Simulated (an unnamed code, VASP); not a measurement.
**One calculation of Ta2Ru, two programs**

```
CELL_PARAMETERS angstrom
5.36257 0.00000 0.00000
0.00000 5.36257 0.00000
0.00000 0.00000 5.36257
ATOMIC_POSITIONS crystal
Ta 0.25000 0.25000 0.25000
Ta 0.75000 0.75000 0.25000
Ta 0.25000 0.75000 0.75000
Ta 0.75000 0.25000 0.75000
Ru 0.00000 0.00000 0.00000
Ru 0.50000 0.50000 0.50000
```

Change from the starting cell: species swapped into the Pb2O type (Pn-3m, No. 224).

Alike in both runs: functional PBE; k mesh 4 × 4 × 4; occupations gaussian, width 0.1 eV; no spin polarisation.

The unnamed code relaxed the structure, and its values are those at the end. VASP's run is a single point on that final structure, the one shown.

```csv
,VASP,unnamed code
version,VASP 6.6.1,unnamed code
potentials or method,"VASP PAW PBE potentials, release 64 (Ta_pv, Ru_pv)","scalar-relativistic, plane waves, PAW"
plane-wave cutoff (eV),520,420
valence electrons in the cell,72,84
```

```tsv
	VASP	unnamed code	unnamed code less VASP
gap on the k mesh at the Fermi level (eV)	none	none	-
pressure (GPa)	0.5	0.1	-0.39
```

A gap of «none» marks a metal or a gap that the smearing closes. VASP's potentials hold 72 valence electrons a cell and the unnamed code's 84, so a difference there can come from the potentials and not from the codes.

Neither program's run includes spin-orbit coupling.

Cost of the runs:

- unnamed code: 64 s of wall time on 1 thread of an Intel Xeon at 2.5 GHz (Skylake/Cascade Lake), started by `dft run input.yaml --threads 1 --pin off --max-ram 2560MiB --backend cpu --events-out ev --progress --plain --runs-dir out`.

Each run was timed once on a shared host, so it is rough. The unnamed code's time covers its whole relaxation, of 8 steps. The unnamed code was a development build. These times show the scale of the cost.
